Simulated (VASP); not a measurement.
Wanted: the native input for a VASP 6.6.1 run.

| Property | Result |
| --- | --- |
| Task | relaxation of cell and atoms |
| Functional | PBE |
| Potentials or basis | VASP PAW PBE potentials, release 64 (Zn, Se) |
| Cutoff | 500 eV |
| k mesh | 10 × 10 × 12 |
| Occupations | gaussian, width 0.1 eV |
| Spin | no spin polarisation |
| Dipole correction | no |
| Further INCAR settings | ALGO = Normal; EDIFF = 1e-07; IBRION = 2; EDIFFG = -0.01; NSW = 100; ISIF = 3 |

The structure of ZnSe3 lies in POSCAR:

```
ZnSe3
1.0
    2.6496711494     -5.1117801699      0.0000000000
    2.6496711494      5.1117801699      0.0000000000
    0.0000000000      0.0000000000      3.7263223694
Zn Se
1 3
Direct
    0.5000000000      0.5000000000      0.5000000000
    0.2526157371      0.7473842629      0.5000000000
    0.7473842629      0.2526157371      0.5000000000
    0.0000000000      0.0000000000      0.5000000000
```

The cell was generated, and may not be a known phase.

These files were run (other wordings do the same):

INCAR

```
SYSTEM = ZnSe3
PREC = Accurate
ENCUT = 500
EDIFF = 1E-7
ISMEAR = 0
SIGMA = 0.1
LREAL = .FALSE.
LASPH = .TRUE.
NELM = 120
ALGO = Normal
ISIF = 3
LWAVE = .FALSE.
LCHARG = .FALSE.
GGA = PE
IBRION = 2
NSW = 100
EDIFFG = -0.01
GGA_COMPAT = .FALSE.
NELMIN = 4
```

KPOINTS

```
Automatic mesh
0
G
  10 10 12
  0 0 0
```

Potentials or basis: VASP PAW PBE potentials, release 64 (Zn, Se).

Command:

```bash
$ cat potpaw_PBE.64/Zn/POTCAR potpaw_PBE.64/Se/POTCAR > POTCAR
$ mpirun -np 1 vasp_std > vasp.out
```

Results of the run:

| Quantity | Value |
| --- | --- |
| Relaxed volume | 25.10 Å³/atom |
| Relaxed cell | a = 5.817 Å, b = 5.817 Å, c = 3.712 Å, α = 90.00°, β = 90.00°, γ = 126.93° |
| Space group after relaxing (to 0.1 Å) | Cmmm (No. 65) |
| Energy gained by relaxing | 5.7 meV/atom |
| Ionic steps | 11 |
| Pressure after relaxing | 0.0 GPa |
| Band gap on the k mesh | zero (bands 15 and 16 overlap by 2.13 eV) |

It took 31 min on 1 thread of Intel(R) Xeon(R) Platinum 8488C (Sapphire Rapids), on a shared host, peak memory 0.52 GiB.
